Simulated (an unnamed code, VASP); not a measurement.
**One calculation of SnTe, two programs**

```
CELL_PARAMETERS angstrom
0.00000 3.61115 3.61115
3.61115 0.00000 3.61115
3.61115 3.61115 0.00000
ATOMIC_POSITIONS crystal
Sn 0.00000 0.00000 0.00000
Te 0.75000 0.75000 0.75000
```

Alike in both runs: task single point; functional PBEsol; k mesh 6 × 6 × 6; no spin polarisation.

|  | VASP | unnamed code |
| --- | --- | --- |
| version | VASP 6.6.1 | unnamed code |
| potentials or method | VASP PAW PBE potentials, release 64 (Sn_d, Te), cutoff 500 eV | plane waves, PAW |
| occupations | gaussian, width 0.01 eV | fixed |
| valence electrons in the cell | 20 | 30 |

|  | VASP | unnamed code | unnamed code less VASP |
| --- | --- | --- | --- |
| gap on the k mesh at the Fermi level (eV) | 0.23 | 0.23 | +0.004 |

VASP's potentials were made for PBE, not for PBEsol. VASP's potentials hold 20 valence electrons a cell and the unnamed code's 30, so a difference there can come from the potentials and not from the codes.

Neither program's run includes spin-orbit coupling.

Cost of the runs:

|  | VASP | unnamed code |
| --- | --- | --- |
| wall time | not given | 5.4 s |
| run on | 1 core | 1 thread |
| processor | Intel Xeon 8259CL | AMD EPYC 7B13 (Zen 3) |
| launch command | `mpirun -np 1 vasp_std > vasp.out` | not recorded |

Each run was timed once on a host shared with other jobs, which can slow it. A run may also have computed things that aren't shown. The unnamed code was a development build.
